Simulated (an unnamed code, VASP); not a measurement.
## Ge2Sb2Te: VASP beside the unnamed code

```
CELL_PARAMETERS angstrom
8.24575 0.00000 0.00000
0.00000 8.24575 0.00000
0.00000 0.00000 3.63301
ATOMIC_POSITIONS crystal
Ge 0.34852 0.15148 0.00000
Ge 0.15148 0.65148 0.00000
Ge 0.84852 0.34852 0.00000
Ge 0.65148 0.84852 0.00000
Sb 0.65221 0.15221 0.50000
Sb 0.34779 0.84779 0.50000
Sb 0.84779 0.65221 0.50000
Sb 0.15221 0.34779 0.50000
Te 0.50000 0.50000 0.00000
Te 0.00000 0.00000 0.00000
```

Change from the starting cell: species swapped into the Nd2InRh2 type (P4/mbm, No. 127).

Alike in both runs: functional PBE; k mesh 2 × 2 × 6; occupations gaussian, width 0.1 eV; no spin polarisation.

The unnamed code relaxed the structure, and its values are those at the end. VASP's run is a single point on that final structure, the one shown.

|  | VASP | unnamed code |
| --- | --- | --- |
| version | VASP 6.6.1 | unnamed code |
| potentials or method | VASP PAW PBE potentials, release 64 (Ge_d, Sb, Te) | scalar-relativistic, plane waves, PAW |
| plane-wave cutoff (eV) | 520 | 420 |
| valence electrons in the cell | 88 | 148 |

The unnamed code gave:

```
gap on the k mesh at the Fermi level (eV) : none
pressure (GPa)                            : 0.0
rms of the force components (eV/Å)        : 0.013
```

Q: Estimate VASP's values.

A: gap on the k mesh at the Fermi level (eV): none; pressure (GPa): 0.0; rms of the force components (eV/Å): 0.015.

A gap of «none» marks a metal or a gap that the smearing closes. VASP's potentials hold 88 valence electrons a cell and the unnamed code's 148, so a difference there can come from the potentials and not from the codes.

The k mesh is coarse, so the values compare programs but aren't converged. Neither program's run includes spin-orbit coupling.

How long it took:

|  | VASP | unnamed code |
| --- | --- | --- |
| wall time | not given | 155 s |
| run on | 1 core | 1 thread |
| processor | Intel Xeon 8259CL | AMD EPYC (Zen 3) |
| launch command | `mpirun -np 1 vasp_std > vasp.out` | `dft run input.yaml --threads 1 --pin off --max-ram 2560MiB --backend cpu --events-out ev --progress --plain --runs-dir out` |

Each time is that of a single run on a host shared with other jobs, which can slow it. The unnamed code's time covers its whole relaxation, of 4 steps. The unnamed code was a development build.
